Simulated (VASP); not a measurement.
# Au (Fm-3m) in VASP: single point with PBE+D3(BJ)

Aim: the single point of Au with PBE+D3(BJ).

Program: VASP 6.6.1. These are calculated values, not measurements. Logs are shortened: lines on timing, memory, paths and dates and some standing lists are left out, and cuts for length are marked.

## Step 1: The cell of the first run

It takes space group Fm-3m (No. 225, cubic). The conventional cell has a = 4.171 Å, b = 4.171 Å, c = 4.171 Å, α = 90.00°, β = 90.00°, γ = 90.00°. Within 3.9 Å of Au (site symmetry m-3m) lie 12 Au at 2.95 Å.

## Step 2: Single point, PBE+D3(BJ)

The input, INCAR:

```
PREC = Accurate
ENCUT = 500
EDIFF = 1E-6
ISMEAR = 0
SIGMA = 0.1
LREAL = F
LASPH = T
NELM = 120
ALGO = Normal
ISIF = 2
LWAVE = F
LCHARG = F
GGA = PE
IVDW = 12
NBANDS = 12
GGA_COMPAT = F
```

The input, KPOINTS:

```
regular mesh
0
Gamma
  8 8 8
```

The input, POSCAR:

```
Au
1.0
    0.0000000000      2.0856442657      2.0856442657
    2.0856442657      0.0000000000      2.0856442657
    2.0856442657      2.0856442657      0.0000000000
Au
1
Direct
    0.0000000000      0.0000000000      0.0000000000
```

Potentials or basis: VASP PAW PBE potentials, release 64 (Au).

Launch:

```
$ cat potpaw_PBE.64/Au/POTCAR > POTCAR
$ mpirun -np 1 vasp_std > vasp.out
```

OUTCAR:

```text
PREC = Accurate
   ENCUT = 500
   EDIFF = 1E-6
   ISMEAR = 0
   LREAL = F
   LASPH = T
   NELM = 120
   ISIF = 2
   GGA = PE
   IVDW = 12
 IVDW          = 12

 ion  position               nearest neighbor table
   1  0.000  0.000  0.000-

  LATTYP: Found a face centered cubic cell.
 ALAT       =     4.1712885314

  Lattice vectors:

 A1 = (   0.0000000000,   2.0856442657,   2.0856442657)
 A2 = (   2.0856442657,   0.0000000000,   2.0856442657)
 A3 = (   2.0856442657,   2.0856442657,   0.0000000000)

Analysis of symmetry for initial positions (statically):
=====================================================================
 Subroutine PRICEL returns:
 Original cell was already a primitive cell.

 Routine SETGRP: Setting up the symmetry group for a
 face centered cubic supercell.

 Subroutine GETGRP returns: Found 48 space group operations
 (whereof 48 operations were pure point group operations)
 out of a pool of 48 trial point group operations.

The static configuration has the point symmetry O_h .

Analysis of symmetry for dynamics (positions and initial velocities):
=====================================================================
 Subroutine PRICEL returns:
 Original cell was already a primitive cell.

 Routine SETGRP: Setting up the symmetry group for a
 face centered cubic supercell.

 Subroutine GETGRP returns: Found 48 space group operations
 (whereof 48 operations were pure point group operations)
 out of a pool of 48 trial point group operations.

The dynamic configuration has the point symmetry O_h .

 Subroutine INISYM returns: Found 48 space group operations
 (whereof 48 operations are pure point group operations),
 and found     1 'primitive' translations

----------------------------------------------------------------------------------------

                                     Primitive cell

  volume of cell :      18.1447

  direct lattice vectors                    reciprocal lattice vectors
     0.000000000  2.085644266  2.085644266    -0.239734076  0.239734076  0.239734076
     2.085644266  0.000000000  2.085644266     0.239734076 -0.239734076  0.239734076
     2.085644266  2.085644266  0.000000000     0.239734076  0.239734076 -0.239734076

  length of vectors
     2.949546407  2.949546407  2.949546407     0.415231599  0.415231599  0.415231599

  position of ions in fractional coordinates (direct lattice)
     0.000000000  0.000000000  0.000000000

  ion indices of the primitive-cell ions
   primitive index   ion index
                 1           1

----------------------------------------------------------------------------------------
[... 82 lines left out ...]
   NUPDOWN=      -1.0000    fix difference up-down
   EMIN   =  10.00;   EMAX   =-10.00  energy-range for DOS
   EFERMI =   0.00;   METHOD = LEGACY
   ISMEAR =     0;   SIGMA  =   0.10  broadening in eV -4-tet -1-fermi 0-gaus
   EFERMI_NEDOS =   21; number of points for ismear=-14 and -15
   IALGO  =     38    algorithm
   IMIX   =      4    mixing-type and parameters
     AMIX     =   0.40;   BMIX     =  1.00
     AMIX_MAG =   1.60;   BMIX_MAG =  1.00
  volume/ion in A,a.u.               =      18.14       122.45
  Fermi-wavevector in a.u.,A,eV,Ry     =   1.385550  2.618310 26.119763  1.919748
  Thomas-Fermi vector in A             =   2.509949
   LORBIT       =      0    0 simple, 1 ext, 2 COOP (PROOUT), +10 PAW based schemes
   GGA     = PE    functional components
   LHFCALC =     F    Hartree Fock is set to
   AEXX    =    0.0000 exact exchange contribution
   IVDW    =    12    specifies the selected vdW correction
   LEPSILON=     F    determine dielectric tensor
   LRPA    =     F    only Hartree local field effects (RPA)
 non-spin polarized calculation
 Gauss-broadening in eV      SIGMA  =   0.10
  energy-cutoff  :      500.00
  volume of cell :       18.14
 maximum number of plane-waves:       477
 NGX is ok and might be reduce to    24

 number of electron      11.0000001 magnetization

 Free energy of the ion-electron system (eV)
  ---------------------------------------------------
  ext. energy  EPLUGINS =         0.00000000
  ---------------------------------------------------
  free energy    TOTEN  =        -3.18793400 eV

  energy without entropy =       -3.18484297  energy(sigma->0) =       -3.18638848

 E-fermi :   8.3600     XC(G=0): -12.3423

 val. band max:        8.2857283607   @ k =   0.5000   0.2500   0.1250
 cond. band min:       8.5646464793   @ k =   0.5000   0.3750   0.1250
 fundamental gap:      0.2789181186
 Fermi energy:         8.3600323847

 k-point     1 :       0.0000    0.0000    0.0000
  band No.  band energies     occupation
      1      -0.7462      2.00000
      2       4.0999      2.00000
      3       4.0999      2.00000
      4       4.0999      2.00000
      5       5.4560      2.00000
      6       5.4560      2.00000
      7      23.0533      0.00000
      8      26.6913      0.00000
      9      26.6913      0.00000
     10      26.6913      0.00000
     11      31.3997      0.00000
     12      35.3900      0.00000
[... 331 lines left out ...]
 k-point    24 :      -0.3750    0.2500    0.1250
  band No.  band energies     occupation
      1       2.6493      2.00000
      2       3.5141      2.00000
      3       4.5288      2.00000
      4       4.8567      2.00000
      5       6.4103      2.00000
      6      11.0680      0.00000
      7      11.2603      0.00000
      8      20.1592      0.00000
      9      21.2234      0.00000
     10      25.8084      0.00000
     11      31.6621      0.00000
     12      34.7079      0.00000

 [... further k-points ...]

------------------------ aborting loop because EDIFF is reached ----------------------------------------

 Edisp (eV)   -0.62362

 E8    (eV) :    -0.2801

  FORCE on cell =-STRESS in cart. coord.  units (eV):
  Direction    XX          YY          ZZ          XY          YZ          ZX
  --------------------------------------------------------------------------------------
  -------------------------------------------------------------------------------------
  Total      -0.73828    -0.73828    -0.73828     0.00000     0.00000     0.00000
  in kB     -65.19027   -65.19027   -65.19027     0.00000     0.00000     0.00000
  external pressure =      -65.19 kB  Pullay stress =        0.00 kB

 VOLUME and BASIS-vectors are now :
 -----------------------------------------------------------------------------
  energy-cutoff  :      500.00
  volume of cell :       18.14
      direct lattice vectors                 reciprocal lattice vectors
     0.000000000  2.085644266  2.085644266    -0.239734076  0.239734076  0.239734076
     2.085644266  0.000000000  2.085644266     0.239734076 -0.239734076  0.239734076
     2.085644266  2.085644266  0.000000000     0.239734076  0.239734076 -0.239734076

 POSITION                                       TOTAL-FORCE (eV/Angst)
 -----------------------------------------------------------------------------------
      0.00000      0.00000      0.00000         0.000000     -0.000000     -0.000000
 -----------------------------------------------------------------------------------
    total drift:                               -0.000000      0.000000      0.000000

  FREE ENERGIE OF THE ION-ELECTRON SYSTEM (eV)
  ---------------------------------------------------
  free  energy   TOTEN  =        -3.8115550238 eV

  energy  without entropy=       -3.8084639948  energy(sigma->0) =       -3.81000951
```

stdout:

```text
POSCAR found type information on POSCAR Au
 POSCAR found :  1 types and       1 ions
 scaLAPACK will be used
 LDA part: xc-table for (Slater+PW92), standard interpolation
 POSCAR, INCAR and KPOINTS ok, starting setup
 FFT: planning ... GRIDC
 FFT: planning ... GRID_SOFT
 FFT: planning ... GRID
 WAVECAR not read
 entering main loop
```

Wall time 5.1 s (1 thread of Intel Xeon 8481C, shared host); peak memory 0.15 GiB.

Results:

```
Free energy                : -3.8116 eV
Pressure                   : -6.5 GPa
Band gap on the k mesh     : zero (an odd number of electrons rules out a gap without spin polarisation)
Dispersion energy per atom : -0.624 eV
```

Levels at points of the mesh, in eV from the Fermi level:
```
           k point  band 4  band 5  band 6  band 7  band 8  band 9
(0.00, 0.00, 0.00)   -4.26   -2.90   -2.90   14.69   18.33   18.33
(0.50, 0.00, 0.00)   -1.83   -1.83   -0.57    2.85   14.13   16.76
(0.50, 0.50, 0.00)   -1.54   -1.54    1.30    5.39    9.93    9.93
```

Caveat: the cell stands under tension; spin-orbit coupling is left out, which moves the levels of the heavy elements.

The gap in the log of VASP goes by the Fermi energy; the results here count the filled bands.